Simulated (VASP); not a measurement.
Crystal: SmTa3Cl2.

```
CELL_PARAMETERS angstrom
2.73664 -3.75261 0.00000
2.73664 3.75261 0.00000
-1.31027 0.00000 6.36182
ATOMIC_POSITIONS crystal
Sm 0.00000 0.00000 0.50000
Ta 0.44939 0.44939 0.72749
Ta 0.55061 0.55061 0.27251
Ta 0.00000 0.00000 0.00000
Cl 0.00000 0.50000 0.00000
Cl 0.50000 0.00000 0.00000
```

The cell was generated, and may not be a known phase.

```yaml
Program: VASP 6.6.1
Task: relaxation of cell and atoms
Functional: PBE
Potentials_or_basis: VASP PAW PBE potentials, release 64 (Sm_3, Ta_pv, Cl), 4f in core
Cutoff: 500 eV
k_mesh: 4 × 4 × 3
Occupations: gaussian, width 0.2 eV
Spin: no spin polarisation
```

At the start: pressure 4.6 GPa; volume 21.78 Å³/atom.

How do energy, volume and symmetry change on relaxing?

Over 30 steps the energy falls by 414.4 meV/atom and the volume is 21.97 Å³/atom (+0.9 %); space group C2/m (No. 12, to 0.1 Å) before, Cmmm (No. 65, to 0.1 Å).

The path:
```tsv
step	energy change (eV)	largest force (eV/Å)	pressure (GPa)	volume (Å³)
1	0.0000	2.3407	4.58	130.67
2	-1.1443	1.5628	-4.92	142.18
3	-1.2886	1.4929	-6.73	146.05
4	-2.1330	0.4001	0.55	133.18
5	-2.1330	0.4001	0.55	133.18
6	-2.1595	0.0987	0.07	133.65
7	-2.1629	0.1449	-0.16	133.89
8	-2.1741	0.1597	-0.08	133.53
9	-2.2051	0.2095	0.30	132.39
10	-2.2452	0.3052	1.80	129.79
11	-2.2435	0.3215	2.63	128.79
12	-2.2461	0.3137	2.15	129.35
13	-2.2476	0.3154	2.17	129.33
14	-2.2522	0.3197	2.21	129.30
15	-2.2608	0.3254	2.31	129.22
16	-2.2750	0.3263	2.57	129.04
17	-2.2813	0.2770	3.41	128.59
18	-2.3042	0.2598	3.10	129.07
19	-2.3578	0.1994	2.30	130.50
20	-2.4046	0.0483	1.09	133.27
21	-2.4053	0.0336	0.91	133.80
22	-2.4188	0.0524	0.65	133.98
23	-2.4477	0.1417	-0.06	134.50
24	-2.4524	0.3310	-1.06	135.42
25	-2.4592	0.2476	-0.66	135.02
26	-2.4666	0.2633	-0.44	134.34
27	-2.4782	0.2986	0.31	132.31
28	-2.4843	0.0477	-0.22	132.31
29	-2.4843	0.0706	-0.26	132.31
30	-2.4863	0.0592	0.00	131.83
```

Final structure:
```cif
data_structure
_symmetry_space_group_name_H-M 'P 1'
_symmetry_Int_Tables_number 1
_cell_length_a 4.7272
_cell_length_b 4.7272
_cell_length_c 5.9011
_cell_angle_alpha 90.469
_cell_angle_beta 90.469
_cell_angle_gamma 91.187
_cell_volume 131.83
loop_
_atom_site_label
_atom_site_type_symbol
_atom_site_fract_x
_atom_site_fract_y
_atom_site_fract_z
_atom_site_occupancy
Sm1 Sm 0.00000 0.00000 0.50000 1
Ta1 Ta 0.50100 0.50100 0.70711 1
Ta2 Ta 0.49900 0.49900 0.29289 1
Ta3 Ta 0.00000 0.00000 0.00000 1
Cl1 Cl 0.00000 0.50000 0.00000 1
Cl2 Cl 0.50000 0.00000 0.00000 1
```

Caveat: the k points lie up to 0.35 Å⁻¹ apart in the final cell, too coarse for converged energies and pressures of a metal; the run has no spin polarisation; the relaxation stopped at a loose force limit of 0.08 eV/Å, so its end isn't a converged minimum.

The PBE cell relaxation behind this (6 atoms in its input) took 16 min on one MPI rank of Intel Xeon Platinum 8488C (Sapphire Rapids). Command: `mpirun -np 1 vasp_std > vasp.out`. The host was shared with other jobs, which can slow a run.
